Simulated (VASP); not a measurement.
# AgAu (R-3m) in VASP: a series of runs

Runs on AgAu. Level: LDA. Tasks: single point, relaxation of volume and atoms at fixed shape.

Program: VASP 6.6.1. These are calculated values, not measurements. Logs are shortened: lines on timing, memory, paths and dates and some standing lists are left out, and cuts for length are marked.

### Step 1. The cell of the first run

It takes space group R-3m (No. 166, trigonal). Conventional cell: a = 2.852 Å, b = 2.852 Å, c = 13.885 Å, α = 90.00°, β = 90.00°, γ = 120.00°. Within 3.7 Å of Ag (site symmetry -3m) lie 6 Au at 2.84 Å and 6 Ag at 2.85 Å. Au (site symmetry -3m) has 6 Ag at 2.84 Å and 6 Au at 2.85 Å within 3.7 Å.

### Step 2. Single point, LDA

File INCAR:

```
ALGO = Normal
EDIFF = 1E-6
ENCUT = 500
GGA_COMPAT = False
ISIF = 2
ISMEAR = 1
LASPH = True
LCHARG = True
LELF = True
LREAL = False
LVHAR = True
LWAVE = False
NBANDS = 18
NELM = 120
PREC = Accurate
SIGMA = 0.05
```

File KPOINTS:

```
k-points
0
Gamma
  10 10 10
```

File POSCAR:

```
AgAu
1.0
    1.4260270887      0.8233172866      4.6282096189
   -1.4260270887      0.8233172866      4.6282096189
    0.0000000000     -1.6466340840      4.6282097060
Ag Au
1 1
Direct
    0.0000000000      0.0000000000      0.0000000000
    0.5000000000      0.5000000000      0.5000000000
```

Potentials or basis: VASP PAW LDA potentials, release 64 (Ag, Au).

The run is started by

```sh
$ cat potpaw_LDA.64/Ag/POTCAR potpaw_LDA.64/Au/POTCAR > POTCAR
$ mpirun -np 1 vasp_std > vasp.out
```

OUTCAR:

```text
EDIFF = 1E-6
   ENCUT = 500
   ISIF = 2
   ISMEAR = 1
   LASPH = True
   LREAL = False
   NELM = 120
   PREC = Accurate

 ion  position               nearest neighbor table
   1  0.000  0.000  0.000-   2 2.84   2 2.84   2 2.84   2 2.84   2 2.84   2 2.84
   2  0.500  0.500  0.500-   1 2.84   1 2.84   1 2.84   1 2.84   1 2.84   1 2.84

  LATTYP: Found a trigonal (rhomboedric) cell.
 ALAT       =     4.9124056112
 COS(alpha) =     0.8314622821

  Lattice vectors:

 A1 = (   1.4260270887,   0.8233172866,   4.6282096189)
 A2 = (  -1.4260270887,   0.8233172866,   4.6282096189)
 A3 = (   0.0000000000,  -1.6466340840,   4.6282097060)

Analysis of symmetry for initial positions (statically):
=====================================================================
 Subroutine PRICEL returns:
 Original cell was already a primitive cell.

 Routine SETGRP: Setting up the symmetry group for a
 trigonal (rhombohedral) supercell.

 Subroutine GETGRP returns: Found 12 space group operations
 (whereof 12 operations were pure point group operations)
 out of a pool of 12 trial point group operations.

The static configuration has the point symmetry D_3d.

Analysis of symmetry for dynamics (positions and initial velocities):
=====================================================================
 Subroutine PRICEL returns:
 Original cell was already a primitive cell.

 Routine SETGRP: Setting up the symmetry group for a
 trigonal (rhombohedral) supercell.

 Subroutine GETGRP returns: Found 12 space group operations
 (whereof 12 operations were pure point group operations)
 out of a pool of 12 trial point group operations.

The dynamic configuration has the point symmetry D_3d.

 Subroutine INISYM returns: Found 12 space group operations
 (whereof 12 operations are pure point group operations),
 and found     1 'primitive' translations

----------------------------------------------------------------------------------------

                                     Primitive cell

  volume of cell :      32.6031

  direct lattice vectors                    reciprocal lattice vectors
     1.426027089  0.823317287  4.628209619     0.350624475  0.202433138  0.072022083
    -1.426027089  0.823317287  4.628209619    -0.350624475  0.202433138  0.072022083
     0.000000000 -1.646634084  4.628209706     0.000000000 -0.404866268  0.072022105

  length of vectors
     4.912405611  4.912405611  4.912405611     0.411222420  0.411222420  0.411222420

  position of ions in fractional coordinates (direct lattice)
     0.000000000  0.000000000  0.000000000
     0.500000000  0.500000000  0.500000000

  ion indices of the primitive-cell ions
   primitive index   ion index
                 1           1
                 2           2

----------------------------------------------------------------------------------------

 KPOINTS: k-points

Automatic generation of k-mesh.
 Grid dimensions read from file:
 generate k-points for:   10   10   10

 Generating k-lattice:

  Cartesian coordinates                     Fractional coordinates (reciprocal lattice)
     0.035062448  0.020243314  0.007202208     0.100000000  0.000000000  0.000000000
    -0.035062448  0.020243314  0.007202208     0.000000000  0.100000000  0.000000000
     0.000000000 -0.040486627  0.007202210     0.000000000  0.000000000  0.100000000

  Length of vectors
     0.041122242  0.041122242  0.041122242

  Shift w.r.t. Gamma in fractional coordinates (k-lattice)
     0.000000000  0.000000000  0.000000000

 Subroutine IBZKPT returns following result:
 ===========================================

 Found    116 irreducible k-points:

 Following reciprocal coordinates:
            Coordinates               Weight
  0.000000  0.000000  0.000000      1.000000
  0.100000  0.000000  0.000000      6.000000
  0.200000  0.000000  0.000000      6.000000
  0.300000  0.000000  0.000000      6.000000
  0.400000  0.000000  0.000000      6.000000
  0.500000  0.000000 -0.000000      3.000000
[... 16 lines left out ...]
  0.300000  0.300000  0.000000      6.000000
  0.400000  0.300000  0.000000     12.000000
 [... further k-points ...]
   k-points           NKPTS =    116   k-points in BZ     NKDIM =    116   number of bands    NBANDS=     18
   number of dos      NEDOS =    301   number of ions     NIONS =      2
   total plane-waves  NPLWV =  46656
   dimension x,y,z NGX =    36 NGY =   36 NGZ =   36
   dimension x,y,z NGXF=    72 NGYF=   72 NGZF=   72
   ions per type =               1   1
   NGX,Y,Z   is equivalent  to a cutoff of  12.18, 12.18, 12.18 a.u.
   NGXF,Y,Z  is equivalent  to a cutoff of  24.37, 24.37, 24.37 a.u.
 SYSTEM =  unknown system
   PREC   = accura    normal or accurate (medium, high low for compatibility)
   ISTART =      0    job   : 0-new  1-cont  2-samecut
   ICHARG =      2    charge: 1-file 2-atom 10-const
   ISPIN  =      1    spin polarized calculation?
   LNONCOLLINEAR =      F non collinear calculations
   LSORBIT =      F    spin-orbit coupling
   LASPH  =      T    aspherical Exc in radial PAW
   ENCUT  =  500.0 eV  36.75 Ry    6.06 a.u.   8.96  8.96  8.96*2*pi/ulx,y,z
   NELM   =    120;   NELMIN=  2; NELMDL= -5     # of ELM steps
   EDIFF  = 0.1E-05   stopping-criterion for ELM
   LREAL  =      F    real-space projection
   EDIFFG = 0.1E-04   stopping-criterion for IOM
   NSW    =      0    number of steps for IOM
   IBRION =     -1    ionic relax: 0-MD 1-quasi-New 2-CG
   NFREE  =      0    steps in history (QN), initial steepest desc. (CG)
   ISIF   =      2    stress and relaxation
   ISYM   =      2    0-nonsym 1-usesym 2-fastsym
   POTIM  = 0.5000    time-step for ionic-motion
   TEBEG  =    0.0;   TEEND  =   0.0 temperature during run
   PSTRESS=    0.0 pullay stress
   NELECT =      22.0000    total number of electrons
   NUPDOWN=      -1.0000    fix difference up-down
   EMIN   =  10.00;   EMAX   =-10.00  energy-range for DOS
   EFERMI =   0.00;   METHOD = LEGACY
   ISMEAR =     1;   SIGMA  =   0.05  broadening in eV -4-tet -1-fermi 0-gaus
   EFERMI_NEDOS =   21; number of points for ismear=-14 and -15
   IALGO  =     38    algorithm
   IMIX   =      4    mixing-type and parameters
     AMIX     =   0.40;   BMIX     =  1.00
     AMIX_MAG =   1.60;   BMIX_MAG =  1.00
  volume/ion in A,a.u.               =      16.30       110.01
  Fermi-wavevector in a.u.,A,eV,Ry     =   1.435917  2.713490 28.053275  2.061858
  Thomas-Fermi vector in A             =   2.555163
   LORBIT       =      0    0 simple, 1 ext, 2 COOP (PROOUT), +10 PAW based schemes
   GGA     = CA    functional components
   LHFCALC =     F    Hartree Fock is set to
   AEXX    =    0.0000 exact exchange contribution
   IVDW    =     0    specifies the selected vdW correction
   LEPSILON=     F    determine dielectric tensor
   LRPA    =     F    only Hartree local field effects (RPA)
 non-spin polarized calculation
 Methfessel and Paxton  Order N= 1 SIGMA  =   0.05
  energy-cutoff  :      500.00
  volume of cell :       32.60
 maximum number of plane-waves:       841
   NGX = 17   NGY = 17   NGZ = 17

 number of electron      21.9999999 magnetization

 Free energy of the ion-electron system (eV)
  ---------------------------------------------------
  ext. energy  EPLUGINS =         0.00000000
  ---------------------------------------------------
  free energy    TOTEN  =        -8.29247822 eV

  energy without entropy =       -8.29240418  energy(sigma->0) =       -8.29245354

 E-fermi :   9.3806     XC(G=0): -13.0479

 val. band max:        9.3594962331   @ k =  -0.4000   0.1000   0.0000
 cond. band min:       9.4038600719   @ k =  -0.4000   0.5000   0.1000
 fundamental gap:      0.0443638388
 Fermi energy:         9.3805953562

 k-point     1 :       0.0000    0.0000    0.0000
  band No.  band energies     occupation
      1      -0.0245      2.00000
      2       2.3496      2.00000
      3       4.4099      2.00000
      4       4.4099      2.00000
      5       4.4799      2.00000
      6       4.4799      2.00000
[... 10 lines left out ...]
     17      27.0869      0.00000
     18      28.6215      0.00000

 k-point     2 :       0.1000    0.0000    0.0000
  band No.  band energies     occupation
      1       0.2959      2.00000
      2       2.5668      2.00000
      3       4.2936      2.00000
      4       4.3444      2.00000
      5       4.5415      2.00000
      6       4.6177      2.00000
[... 10 lines left out ...]
     17      26.6429      0.00000
     18      27.1539      0.00000

 k-point     3 :       0.2000    0.0000    0.0000
  band No.  band energies     occupation
      1       1.1758      2.00000
      2       3.0863      2.00000
      3       4.0228      2.00000
      4       4.0622      2.00000
      5       4.8259      2.00000
      6       4.8421      2.00000
[... 10 lines left out ...]
     17      25.6443      0.00000
     18      25.8943      0.00000

 k-point     4 :       0.3000    0.0000    0.0000
  band No.  band energies     occupation
      1       2.2436      2.00000
      2       3.3050      2.00000
      3       3.8179      2.00000
      4       3.9919      2.00000
      5       4.6011      2.00000
      6       4.7630      2.00000
[... 375 lines left out ...]
      4       3.9136      2.00000
      5       4.2219      2.00000
      6       4.5795      2.00000
[... 10 lines left out ...]
     17      21.8119      0.00000
     18      27.2881      0.00000

 k-point    23 :       0.3000    0.3000    0.0000
  band No.  band energies     occupation
      1       2.0201      2.00000
      2       2.8972      2.00000
      3       3.3249      2.00000
      4       4.6318      2.00000
      5       4.6998      2.00000
      6       4.9427      2.00000
[... 10 lines left out ...]
     17      25.1786      0.00000
     18      26.8773      0.00000

 k-point    24 :       0.4000    0.3000    0.0000
  band No.  band energies     occupation
      1       2.3471      2.00000
      2       2.8933      2.00000
      3       3.0612      2.00000
      4       4.4685      2.00000
      5       4.7503      2.00000
      6       5.1613      2.00000
[... 10 lines left out ...]
     17      24.6402      0.00000
     18      26.5165      0.00000

 [... further k-points ...]

------------------------ aborting loop because EDIFF is reached ----------------------------------------

  FORCE on cell =-STRESS in cart. coord.  units (eV):
  Direction    XX          YY          ZZ          XY          YZ          ZX
  --------------------------------------------------------------------------------------
  -------------------------------------------------------------------------------------
  Total        0.1095148      0.1095148     -0.0006332      0.0000000     -0.0000000     -0.0000000
  in kB        5.3817605      5.3817605     -0.0311175      0.0000000     -0.0000002     -0.0000000
  external PRESSURE =       3.5774678 kB  Pullay stress =       0.0000000 kB

 VOLUME and BASIS-vectors are now :
 -----------------------------------------------------------------------------
  energy-cutoff  :      500.00
  volume of cell :       32.60
      direct lattice vectors                 reciprocal lattice vectors
     1.426027089  0.823317287  4.628209619     0.350624475  0.202433138  0.072022083
    -1.426027089  0.823317287  4.628209619    -0.350624475  0.202433138  0.072022083
     0.000000000 -1.646634084  4.628209706     0.000000000 -0.404866268  0.072022105

 POSITION                                       TOTAL-FORCE (eV/Angst)
 -----------------------------------------------------------------------------------
      0.00000      0.00000      0.00000         0.000000     -0.000000      0.000000
      0.00000      0.00000      6.94231         0.000000      0.000000     -0.000000
 -----------------------------------------------------------------------------------
    total drift:                                0.000000     -0.000000      0.000000

  FREE ENERGIE OF THE ION-ELECTRON SYSTEM (eV)
  ---------------------------------------------------
  free  energy   TOTEN  =        -8.2924782169 eV

  energy  without entropy=       -8.2924041812  energy(sigma->0) =       -8.29245354
```

It took 2.9 min on 1 thread of Intel Xeon (Emerald Rapids), shared host; peak memory 0.22 GiB.

Results:

* Free energy: -8.2925 eV
* Pressure: 0.4 GPa
* Band gap on the k mesh: zero (bands 11 and 12 overlap by 6.06 eV)

Stress tensor (GPa, compression positive):
```
0.54 0.00 0.00
0.00 0.54 0.00
0.00 0.00 0.00
```

Levels at points of the mesh, in eV from the Fermi level:
```
           k point  band 9  band 10  band 11  band 12  band 13  band 14
(0.00, 0.00, 0.00)   -3.55    -2.34    -2.34    -0.80     3.75    14.45
(0.50, 0.00, 0.00)   -2.89    -1.81     0.79     1.30     5.95     6.02
(0.50, 0.50, 0.00)   -2.04    -1.77    -0.87     1.21     3.38     6.97
(0.50, 0.50, 0.50)   -3.70    -3.70    -3.01    -3.01    11.28    12.00
```

Caveat: spin-orbit coupling is left out, which moves the levels of the heavy elements.

### Step 3. Relaxation of volume and atoms at fixed shape, LDA

This run uses another cell than the first one, of 17.41 Å³/atom.

File INCAR:

```
SYSTEM = AgAu
PREC = Accurate
ENCUT = 500
EDIFF = 1E-7
ISMEAR = 1
SIGMA = 0.05
LREAL = .FALSE.
LASPH = .TRUE.
NELM = 120
ALGO = Normal
ISIF = 8
LWAVE = .FALSE.
LCHARG = .FALSE.
IBRION = 2
NSW = 60
EDIFFG = -0.02
GGA_COMPAT = .FALSE.
NELMIN = 4
```

File KPOINTS:

```
regular mesh
0
G
  10 10 10
  0 0 0
```

File POSCAR:

```
AgAu
1.0
    1.4575880000      0.8415390000      4.7306410000
   -1.4575880000      0.8415390000      4.7306410000
    0.0000000000     -1.6830770000      4.7306410000
Ag Au
1 1
Direct
    0.0000000000      0.0000000000      0.0000000000
    0.5000000000      0.5000000000      0.5000000000
```

Potentials or basis: VASP PAW LDA potentials, release 64 (Ag, Au).

The run is started by

```sh
$ cat potpaw_LDA.64/Ag/POTCAR potpaw_LDA.64/Au/POTCAR > POTCAR
$ mpirun -np 1 vasp_std > vasp.out
```

Run time: 8.6 min. Hardware: 1 thread of Intel Xeon (Emerald Rapids), shared host; peak memory 0.26 GiB.

The run converged. Its results:

| Property | Result |
| --- | --- |
| Free energy | -8.2939 eV |
| Relaxed volume | 16.35 Å³/atom |
| Relaxed cell | a = 4.917 Å, b = 4.917 Å, c = 4.917 Å, α = 33.75°, β = 33.75°, γ = 33.75° |
| Space group after relaxing (to 0.1 Å) | R-3m (No. 166) |
| Energy gained by relaxing | 31.4 meV/atom |
| Ionic steps | 3 |
| Pressure after relaxing | -0.2 GPa |
| Band gap on the k mesh | zero (bands 11 and 12 overlap by 6.04 eV) |

Stress tensor (GPa, compression positive):
```
 0.03  0.00  0.00
 0.00  0.03  0.00
 0.00  0.00 -0.52
```

The path:
```
step  energy change (eV)  largest force (eV/Å)  pressure (GPa)  volume (Å³)
   1              0.0000                0.0000           -8.68        34.82
   2              0.0420                0.0000           15.26        30.28
   3             -0.0628                0.0000           -0.16        32.70
```

Final structure:
```
Ag Au
1.0
     1.42742    0.82412    4.63274
    -1.42742    0.82412    4.63274
     0.00000   -1.64825    4.63274
Ag Au
1 1
Direct
  0.00000 0.00000 0.00000
  0.50000 0.50000 0.50000
```

Levels at points of the mesh, in eV from the Fermi level:
```csv
k point,band 7,band 8,band 9,band 10,band 11,band 12,band 13,band 14,band 15
"(0.00, 0.00, 0.00)",-4.86,-3.54,-3.54,-2.34,-2.34,-0.79,3.74,14.45,15.38
"(0.50, 0.00, 0.00)",-4.06,-3.54,-2.89,-1.81,0.79,1.29,5.93,6.01,11.27
"(0.50, 0.50, 0.00)",-2.58,-2.32,-2.04,-1.78,-0.86,1.22,3.36,6.95,10.37
"(0.50, 0.50, 0.50)",-4.52,-4.52,-3.70,-3.70,-3.00,-3.00,11.26,11.97,15.49
```

Caveat: spin-orbit coupling is left out, which moves the levels of the heavy elements.

The gap in the log of VASP goes by the Fermi energy; the results here count the filled bands.